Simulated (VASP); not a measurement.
Here is a VASP 6.6.1 calculation.

The input INCAR:

```
SYSTEM = MgH2
PREC     = Accurate       ! precision mode
ENCUT    = 580            ! plane-wave cutoff, eV
EDIFF    = 1E-8           ! SCF threshold, eV
ISMEAR   = 0              ! smearing method
SIGMA    = 0.01           ! smearing width, eV
LREAL    = .FALSE.        ! projectors in reciprocal space
LASPH    = .TRUE.         ! aspherical terms in the spheres
NELM     = 120            ! most SCF steps
ALGO     = Normal         ! electronic algorithm
ISIF     = 2              ! what is computed and relaxed
LWAVE    = .FALSE.        ! write WAVECAR
LCHARG   = .FALSE.        ! write CHGCAR
METAGGA  = R2SCAN         ! meta-GGA
LMIXTAU  = .TRUE.       
LCALCEPS = .TRUE.       
GGA_COMPAT= .FALSE.
```

KPOINTS

```
regular mesh
0
G
  6 6 8
  0 0 0
```

The input POSCAR:

```
MgH2
1.0
    4.4849452995      0.0000000000      0.0000000000
    0.0000000000      4.4849452995      0.0000000000
    0.0000000000      0.0000000000      2.9964065034
Mg H
2 4
Direct
    0.0000000000      0.0000000000      0.0000000000
    0.5000000000      0.5000000000      0.5000000000
    0.3046827735      0.3046827735      0.0000000000
    0.1953172265      0.8046827735      0.5000000000
    0.6953172265      0.6953172265      0.0000000000
    0.8046827735      0.1953172265      0.5000000000
```

Potentials or basis: VASP PAW PBE potentials, release 64 (Mg, H).

Command:

```console
$ cat potpaw_PBE.64/Mg/POTCAR potpaw_PBE.64/H/POTCAR > POTCAR
$ mpirun -np 1 vasp_std > vasp.out
```

Question: Predict the electronic dielectric tensor (diagonal).

Answer: 3.59, 3.59, 3.61.

Question: What does it give for the Born charges (mean of the diagonal)?

Answer: Mg +1.88; H -0.94 e.

Question: Predict the band gap on the k mesh.

Answer: 4.46 eV (least direct gap 5.25 eV).

Electronic dielectric tensor:
```
3.59 0.00 0.00
0.00 3.59 0.00
0.00 0.00 3.61
```

 A k mesh can miss the band edges.

Time and hardware: the VASP run behind this (6 atoms in its input) took 12 min of wall time on one MPI rank of Intel Xeon Platinum 8559C (Emerald Rapids). The host was shared, so the time is rough.
